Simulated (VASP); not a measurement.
Crystal: GaSnH3.

```xyz
5
Lattice="4.1498 0.0000 0.0000 0.0000 4.1498 0.0000 0.0000 0.0000 4.1498" Properties=species:S:1:pos:R:3 pbc="T T T"
Ga    0.0000    0.0000    0.0000
Sn    2.0749    2.0749    2.0749
H     0.0000    2.0749    2.0749
H     2.0749    0.0000    2.0749
H     2.0749    2.0749    0.0000
```

Base run:

* Program: VASP 6.6.1
* Functional: PBE
* Potentials or basis: VASP PAW PBE potentials, release 64 (Ga_d, Sn_d, H)
* Cutoff: 500 eV
* k mesh: 10 × 10 × 10
* Occupations: gaussian, width 0.1 eV
* Spin: no spin polarisation

Its results: band gap on the k mesh zero (bands 15 and 16 overlap by 1.58 eV); pressure -0.1 GPa.

**Question.** The run is repeated on the same cell with these changes: k mesh from 10 × 10 × 10, through Γ to 10 × 10 × 10, shifted. What comes out?

**Answer.** Band gap on the k mesh zero (bands 15 and 16 overlap by 1.05 eV); pressure 0.4 GPa.

Caveats: spin-orbit coupling is left out, which moves the levels of the heavy elements.

Time and hardware: of two timed runs behind this (PBE single point; inputs of 5 atoms), the shorter took 32 s of wall time and the longer 52 s, on one MPI rank of Intel Xeon (Emerald Rapids). Launch command: `mpirun -np 1 vasp_std > vasp.out`. The hosts were shared with other jobs.
